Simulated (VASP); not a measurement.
# Ba (Im-3m) in VASP: further runs

Ba is run at these levels: PBE; tasks: single point, relaxation of cell and atoms.

Everything below comes from runs of VASP 6.6.1. Logs are shortened: lines on timing, memory, paths and dates and some standing lists are left out, and cuts for length are marked.

### Step 1. The cell of the first run

Symmetry: Im-3m, No. 229, cubic system. Conventional cell: a = 5.024 Å, b = 5.024 Å, c = 5.024 Å, α = 90.00°, β = 90.00°, γ = 90.00°. Within 5.7 Å of Ba (site symmetry m-3m) lie 14 Ba at 4.35 to 5.02 Å.

### Step 2. Single point, PBE

Contents of INCAR:

```
ALGO = Normal
EDIFF = 1E-6
ENCUT = 500
GGA = PE
GGA_COMPAT = False
ISIF = 2
ISMEAR = 0
LASPH = True
LCHARG = False
LREAL = False
LWAVE = False
NBANDS = 11
NELM = 120
PREC = Accurate
SIGMA = 0.1
```

Contents of KPOINTS:

```
k-points
0
Gamma
  12 12 12
```

Contents of POSCAR:

```
Ba
1.0
   -2.5119344279      2.5119344279      2.5119344279
    2.5119344279     -2.5119344279      2.5119344279
    2.5119344279      2.5119344279     -2.5119344279
Ba
1
Direct
    0.0000000000      0.0000000000      0.0000000000
```

Potentials or basis: VASP PAW PBE potentials, release 64 (Ba_sv).

Run with:

```
> cat potpaw_PBE.64/Ba_sv/POTCAR > POTCAR
> mpirun -np 1 vasp_std > vasp.out
```

OUTCAR:

```text
EDIFF = 1E-6
   ENCUT = 500
   GGA = PE
   ISIF = 2
   ISMEAR = 0
   LASPH = True
   LREAL = False
   NELM = 120
   PREC = Accurate

 ion  position               nearest neighbor table
   1  0.000  0.000  0.000-

  LATTYP: Found a body centered cubic cell.
 ALAT       =     5.0238688558

  Lattice vectors:

 A1 = (  -2.5119344279,   2.5119344279,   2.5119344279)
 A2 = (   2.5119344279,  -2.5119344279,   2.5119344279)
 A3 = (   2.5119344279,   2.5119344279,  -2.5119344279)

Analysis of symmetry for initial positions (statically):
=====================================================================
 Subroutine PRICEL returns:
 Original cell was already a primitive cell.

 Routine SETGRP: Setting up the symmetry group for a
 body centered cubic supercell.

 Subroutine GETGRP returns: Found 48 space group operations
 (whereof 48 operations were pure point group operations)
 out of a pool of 48 trial point group operations.

The static configuration has the point symmetry O_h .

Analysis of symmetry for dynamics (positions and initial velocities):
=====================================================================
 Subroutine PRICEL returns:
 Original cell was already a primitive cell.

 Routine SETGRP: Setting up the symmetry group for a
 body centered cubic supercell.

 Subroutine GETGRP returns: Found 48 space group operations
 (whereof 48 operations were pure point group operations)
 out of a pool of 48 trial point group operations.

The dynamic configuration has the point symmetry O_h .

 Subroutine INISYM returns: Found 48 space group operations
 (whereof 48 operations are pure point group operations),
 and found     1 'primitive' translations

----------------------------------------------------------------------------------------

                                     Primitive cell

  volume of cell :      63.3994

  direct lattice vectors                    reciprocal lattice vectors
    -2.511934428  2.511934428  2.511934428     0.000000000  0.199049782  0.199049782
     2.511934428 -2.511934428  2.511934428     0.199049782  0.000000000  0.199049782
     2.511934428  2.511934428 -2.511934428     0.199049782  0.199049782  0.000000000

  length of vectors
     4.350798054  4.350798054  4.350798054     0.281498901  0.281498901  0.281498901

  position of ions in fractional coordinates (direct lattice)
     0.000000000  0.000000000  0.000000000

  ion indices of the primitive-cell ions
   primitive index   ion index
                 1           1

----------------------------------------------------------------------------------------

 KPOINTS: k-points

Automatic generation of k-mesh.
 Grid dimensions read from file:
 generate k-points for:   12   12   12

 Generating k-lattice:

  Cartesian coordinates                     Fractional coordinates (reciprocal lattice)
     0.000000000  0.016587482  0.016587482     0.083333333  0.000000000  0.000000000
     0.016587482  0.000000000  0.016587482     0.000000000  0.083333333  0.000000000
     0.016587482  0.016587482  0.000000000     0.000000000  0.000000000  0.083333333

  Length of vectors
     0.023458242  0.023458242  0.023458242

  Shift w.r.t. Gamma in fractional coordinates (k-lattice)
     0.000000000  0.000000000  0.000000000

 Subroutine IBZKPT returns following result:
 ===========================================

 Found     72 irreducible k-points:

 Following reciprocal coordinates:
            Coordinates               Weight
  0.000000  0.000000  0.000000      1.000000
  0.083333  0.000000  0.000000     12.000000
  0.166667  0.000000  0.000000     12.000000
  0.250000  0.000000  0.000000     12.000000
  0.333333  0.000000  0.000000     12.000000
  0.416667  0.000000  0.000000     12.000000
[... 16 lines left out ...]
  0.333333  0.083333  0.083333     24.000000
  0.416667  0.083333  0.083333     12.000000
 [... further k-points ...]
   k-points           NKPTS =     72   k-points in BZ     NKDIM =     72   number of bands    NBANDS=     11
   number of dos      NEDOS =    301   number of ions     NIONS =      1
   total plane-waves  NPLWV =  32768
   dimension x,y,z NGX =    32 NGY =   32 NGZ =   32
   dimension x,y,z NGXF=    64 NGYF=   64 NGZF=   64
   ions per type =               1
   NGX,Y,Z   is equivalent  to a cutoff of  12.23, 12.23, 12.23 a.u.
   NGXF,Y,Z  is equivalent  to a cutoff of  24.45, 24.45, 24.45 a.u.
 SYSTEM =  unknown system
   PREC   = accura    normal or accurate (medium, high low for compatibility)
   ISTART =      0    job   : 0-new  1-cont  2-samecut
   ICHARG =      2    charge: 1-file 2-atom 10-const
   ISPIN  =      1    spin polarized calculation?
   LNONCOLLINEAR =      F non collinear calculations
   LSORBIT =      F    spin-orbit coupling
   LASPH  =      T    aspherical Exc in radial PAW
   ENCUT  =  500.0 eV  36.75 Ry    6.06 a.u.   7.93  7.93  7.93*2*pi/ulx,y,z
   NELM   =    120;   NELMIN=  2; NELMDL= -5     # of ELM steps
   EDIFF  = 0.1E-05   stopping-criterion for ELM
   LREAL  =      F    real-space projection
   EDIFFG = 0.1E-04   stopping-criterion for IOM
   NSW    =      0    number of steps for IOM
   IBRION =     -1    ionic relax: 0-MD 1-quasi-New 2-CG
   NFREE  =      0    steps in history (QN), initial steepest desc. (CG)
   ISIF   =      2    stress and relaxation
   ISYM   =      2    0-nonsym 1-usesym 2-fastsym
   POTIM  = 0.5000    time-step for ionic-motion
   TEBEG  =    0.0;   TEEND  =   0.0 temperature during run
   PSTRESS=    0.0 pullay stress
   NELECT =      10.0000    total number of electrons
   NUPDOWN=      -1.0000    fix difference up-down
   EMIN   =  10.00;   EMAX   =-10.00  energy-range for DOS
   EFERMI =   0.00;   METHOD = LEGACY
   ISMEAR =     0;   SIGMA  =   0.10  broadening in eV -4-tet -1-fermi 0-gaus
   EFERMI_NEDOS =   21; number of points for ismear=-14 and -15
   IALGO  =     38    algorithm
   IMIX   =      4    mixing-type and parameters
     AMIX     =   0.40;   BMIX     =  1.00
     AMIX_MAG =   1.60;   BMIX_MAG =  1.00
  volume/ion in A,a.u.               =      63.40       427.84
  Fermi-wavevector in a.u.,A,eV,Ry     =   0.884531  1.671522 10.645139  0.782396
  Thomas-Fermi vector in A             =   2.005444
   LORBIT       =      0    0 simple, 1 ext, 2 COOP (PROOUT), +10 PAW based schemes
   GGA     = PE    functional components
   LHFCALC =     F    Hartree Fock is set to
   AEXX    =    0.0000 exact exchange contribution
   IVDW    =     0    specifies the selected vdW correction
   LEPSILON=     F    determine dielectric tensor
   LRPA    =     F    only Hartree local field effects (RPA)
 non-spin polarized calculation
 Gauss-broadening in eV      SIGMA  =   0.10
  energy-cutoff  :      500.00
  volume of cell :       63.40
 maximum number of plane-waves:      1638
   NGX = 15   NGY = 15   NGZ = 15

 number of electron      10.0000000 magnetization

 Free energy of the ion-electron system (eV)
  ---------------------------------------------------
  ext. energy  EPLUGINS =         0.00000000
  ---------------------------------------------------
  free energy    TOTEN  =        -1.91088010 eV

  energy without entropy =       -1.90461508  energy(sigma->0) =       -1.90774759

 E-fermi :   1.6224     XC(G=0):  -7.3888

 val. band max:        1.6067007028   @ k =  -0.4167   0.5000   0.2500
 cond. band min:       1.6543404168   @ k =  -0.4167  -0.4167   0.1667
 fundamental gap:      0.0476397140
 Fermi energy:         1.6223625467

 k-point     1 :       0.0000    0.0000    0.0000
  band No.  band energies     occupation
      1     -27.2701      2.00000
      2     -12.2230      2.00000
      3     -12.2230      2.00000
      4     -12.2230      2.00000
      5      -1.1219      2.00000
      6       3.4490      0.00000
      7       3.4490      0.00000
      8       3.4490      0.00000
      9       4.8416      0.00000
     10       4.8416      0.00000
     11       8.5421      0.00000

 k-point     2 :       0.0833    0.0000    0.0000
  band No.  band energies     occupation
      1     -27.2673      2.00000
      2     -12.2554      2.00000
      3     -12.2330      2.00000
      4     -12.2232      2.00000
      5      -0.9927      2.00000
      6       3.3427      0.00000
      7       3.3921      0.00000
      8       3.5804      0.00000
      9       4.6705      0.00000
     10       4.8332      0.00000
     11       8.6893      0.00000

 k-point     3 :       0.1667    0.0000    0.0000
  band No.  band energies     occupation
      1     -27.2596      2.00000
      2     -12.3421      2.00000
      3     -12.2600      2.00000
      4     -12.2237      2.00000
      5      -0.6304      2.00000
      6       3.0859      0.00000
      7       3.1445      0.00000
      8       3.9682      0.00000
      9       4.5098      0.00000
     10       4.8357      0.00000
     11       8.9825      0.00000

 k-point     4 :       0.2500    0.0000    0.0000
  band No.  band energies     occupation
      1     -27.2491      2.00000
      2     -12.4566      2.00000
      3     -12.2965      2.00000
      4     -12.2244      2.00000
      5      -0.1170      2.00000
      6       2.7812      0.00000
      7       2.7908      0.00000
      8       4.5915      0.00000
      9       4.6002      0.00000
     10       4.9005      0.00000
     11       8.8480      0.00000
[... 239 lines left out ...]
 k-point    22 :       0.2500    0.0833    0.0833
  band No.  band energies     occupation
      1     -27.2366      2.00000
      2     -12.5697      2.00000
      3     -12.3355      2.00000
      4     -12.2525      2.00000
      5       0.6244      2.00000
      6       2.4045      0.00000
      7       2.4108      0.00000
      8       4.8688      0.00000
      9       5.1419      0.00000
     10       5.8262      0.00000
     11       8.4925      0.00000

 k-point    23 :       0.3333    0.0833    0.0833
  band No.  band energies     occupation
      1     -27.2298      2.00000
      2     -12.6241      2.00000
      3     -12.3740      2.00000
      4     -12.2549      2.00000
      5       0.9379      2.00000
      6       2.2732      0.00000
      7       2.5313      0.00000
      8       4.9543      0.00000
      9       5.3227      0.00000
     10       6.5846      0.00000
     11       7.7277      0.00000

 k-point    24 :       0.4167    0.0833    0.0833
  band No.  band energies     occupation
      1     -27.2273      2.00000
      2     -12.6433      2.00000
      3     -12.3885      2.00000
      4     -12.2558      2.00000
      5       1.0090      2.00000
      6       2.2290      0.00000
      7       2.6931      0.00000
      8       4.9352      0.00000
      9       5.4092      0.00000
     10       7.0823      0.00000
     11       7.2451      0.00000

 [... further k-points ...]

------------------------ aborting loop because EDIFF is reached ----------------------------------------

  FORCE on cell =-STRESS in cart. coord.  units (eV):
  Direction    XX          YY          ZZ          XY          YZ          ZX
  --------------------------------------------------------------------------------------
  -------------------------------------------------------------------------------------
  Total        0.0124234      0.0124234      0.0124234     -0.0000000      0.0000000     -0.0000000
  in kB        0.3139538      0.3139538      0.3139538     -0.0000000      0.0000000     -0.0000000
  external PRESSURE =       0.3139538 kB  Pullay stress =       0.0000000 kB

 VOLUME and BASIS-vectors are now :
 -----------------------------------------------------------------------------
  energy-cutoff  :      500.00
  volume of cell :       63.40
      direct lattice vectors                 reciprocal lattice vectors
    -2.511934428  2.511934428  2.511934428     0.000000000  0.199049782  0.199049782
     2.511934428 -2.511934428  2.511934428     0.199049782  0.000000000  0.199049782
     2.511934428  2.511934428 -2.511934428     0.199049782  0.199049782  0.000000000

 POSITION                                       TOTAL-FORCE (eV/Angst)
 -----------------------------------------------------------------------------------
      0.00000      0.00000      0.00000        -0.000000     -0.000000     -0.000000
 -----------------------------------------------------------------------------------
    total drift:                                0.000000      0.000000     -0.000000

  FREE ENERGIE OF THE ION-ELECTRON SYSTEM (eV)
  ---------------------------------------------------
  free  energy   TOTEN  =        -1.9108800972 eV

  energy  without entropy=       -1.9046150757  energy(sigma->0) =       -1.90774759
```

It took 24 s on 1 thread of Intel Xeon (Emerald Rapids), shared host; peak memory 0.2 GiB.

What came out:

| Property | Result |
| --- | --- |
| Free energy | -1.9109 eV |
| Pressure | 0.0 GPa |
| Band gap on the k mesh | zero (bands 5 and 6 overlap by 1.05 eV) |

Caveat: spin-orbit coupling is left out, which moves the levels of the heavy elements.

### Step 3. Relaxation of cell and atoms, PBE

Contents of INCAR:

```
SYSTEM = Ba
  PREC = Accurate
  ENCUT = 500
  EDIFF = 1E-7
  ISMEAR = 0
  SIGMA = 0.1
  LREAL = .FALSE.
  LASPH = .TRUE.
  NELM = 120
  ALGO = Normal
  ISIF = 3
  LWAVE = .FALSE.
  LCHARG = .FALSE.
  GGA = PE
  IBRION = 2
  NSW = 100
  EDIFFG = -0.002
  GGA_COMPAT = .FALSE.
  NELMIN = 4
```

Contents of KPOINTS:

```
regular mesh
0
G
  12 12 12
  0 0 0
```

Contents of POSCAR:

```
Ba
1.0
   -2.5125000000      2.5125000000      2.5125000000
    2.5125000000     -2.5125000000      2.5125000000
    2.5125000000      2.5125000000     -2.5125000000
Ba
1
Direct
    0.0000000000      0.0000000000      0.0000000000
```

Potentials or basis: VASP PAW PBE potentials, release 64 (Ba_sv).

Run with:

```
> cat potpaw_PBE.64/Ba_sv/POTCAR > POTCAR
> mpirun -np 1 vasp_std > vasp.out
```

Run time: 29 s. Hardware: 1 thread of Intel Xeon (Emerald Rapids), shared host; peak memory 0.2 GiB.

It converged, with:

* Free energy: -1.9109 eV
* Relaxed volume: 63.60 Å³/atom
* Relaxed cell: a = 4.355 Å, b = 4.355 Å, c = 4.355 Å, α = 109.47°, β = 109.47°, γ = 109.47°
* Space group after relaxing (to 0.1 Å): Im-3m (No. 229)
* Energy gained by relaxing: 0.0 meV/atom
* Ionic steps: 5
* Pressure after relaxing: 0.0 GPa
* Band gap on the k mesh: zero (bands 5 and 6 overlap by 1.04 eV)

Final structure:
```xyz
1
Lattice="-2.5146 2.5146 2.5146 2.5146 -2.5146 2.5146 2.5146 2.5146 -2.5146" Properties=species:S:1:pos:R:3 pbc="T T T"
Ba    0.0000    0.0000    0.0000
```

Levels at points of the mesh, in eV from the Fermi level:
```
           k point  band 3  band 4  band 5  band 6  band 7  band 8
(0.00, 0.00, 0.00)  -13.85  -13.85   -2.74    1.82    1.82    1.82
(0.50, 0.00, 0.00)  -14.00  -13.86   -0.88    0.70    1.22    3.18
(0.50, 0.50, 0.50)  -14.16  -14.16   -0.53   -0.53    4.32    4.32
```

Caveat: spin-orbit coupling is left out, which moves the levels of the heavy elements.

The gap in the log of VASP goes by the Fermi energy; the results here count the filled bands.